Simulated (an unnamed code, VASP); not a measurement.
## KI in VASP and in the unnamed code

The input INCAR:

```
ALGO = Normal ; EDIFF = 1E-7
EDIFFG = -0.003 ; ENCUT = 500
GGA = PE ; GGA_COMPAT = False
IBRION = 2 ; ISIF = 3
ISMEAR = 0 ; LASPH = True
LCHARG = False ; LREAL = False
LWAVE = False ; NELM = 120
NELMIN = 4 ; NSW = 50
PREC = Accurate ; SIGMA = 0.02
```

KPOINTS

```
k-points
0
Gamma
  6 6 6
```

The input POSCAR:

```
KI
1.0
    0.0000000000      3.6054657739      3.6054657739
    3.6054657739      0.0000000000      3.6054657739
    3.6054657739      3.6054657739      0.0000000000
K I
1 1
Direct
    0.0000000000      0.0000000000      0.0000000000
    0.5000000000      0.5000000000      0.5000000000
```

Input for the unnamed code:

```yaml
crystal:
  lattice:
    - [0.0, 3.6054657739, 3.6054657739]
    - [3.6054657739, 0.0, 3.6054657739]
    - [3.6054657739, 3.6054657739, 0.0]
  atoms:
    - { symbol: K, position: [0.0, 0.0, 0.0] }
    - { symbol: I, position: [0.5, 0.5, 0.5] }
basis: {}
kpoints:
  mp_grid: { grid: [6, 6, 6] }
hamiltonian:
  xc: pbe
  pseudopotentials: { kind: all_electron, lapw: {} }
scf:
  occupations: { method: gaussian, width: 0.02 }
output:
  forces: true
  stress: true
  eigenvalues: true
relax:
  adjacent_minimum: "off"
  f_tol: 0.003
  max_steps: 30
  cell: { stress_tol: 0.03 }
```

Alike in both runs: task relaxation of cell and atoms; functional PBE; k mesh 6 × 6 × 6; occupations gaussian, width 0.02 eV; no spin polarisation.

|  | VASP | unnamed code |
| --- | --- | --- |
| version | VASP 6.6.1 | unnamed code |
| potentials or method | VASP PAW PBE potentials, release 64 (K_sv, I), cutoff 500 eV | scalar-relativistic, all-electron LAPW |

|  | VASP | unnamed code | unnamed code less VASP |
| --- | --- | --- | --- |
| gap on the k mesh at the Fermi level, each at its own relaxed structure (eV) | 3.85 | 3.86 | +0.008 |
| relaxed volume (Å³/atom) | 46.41 | 46.31 | -0.097 |
| relaxed length of the cell vector where the two differ most in proportion (Å) | 5.082 | 5.078 | -0.0035 |

The unnamed code ran all-electron here, and VASP with PAW potentials.

Spin-orbit coupling is off throughout.

Cost of the runs:

- unnamed code: 21 s of wall time on 1 thread of an Arm Neoverse N1, started by `dft run input.yaml --threads 1 --pin off --max-ram 3072MiB --backend cpu --events-out ev --progress --plain --runs-dir out`.

Each time is that of a single run on a host shared with other jobs, which can slow it. The unnamed code's time covers its whole relaxation, of 4 steps. The unnamed code was a development build. These times show the scale of the cost.
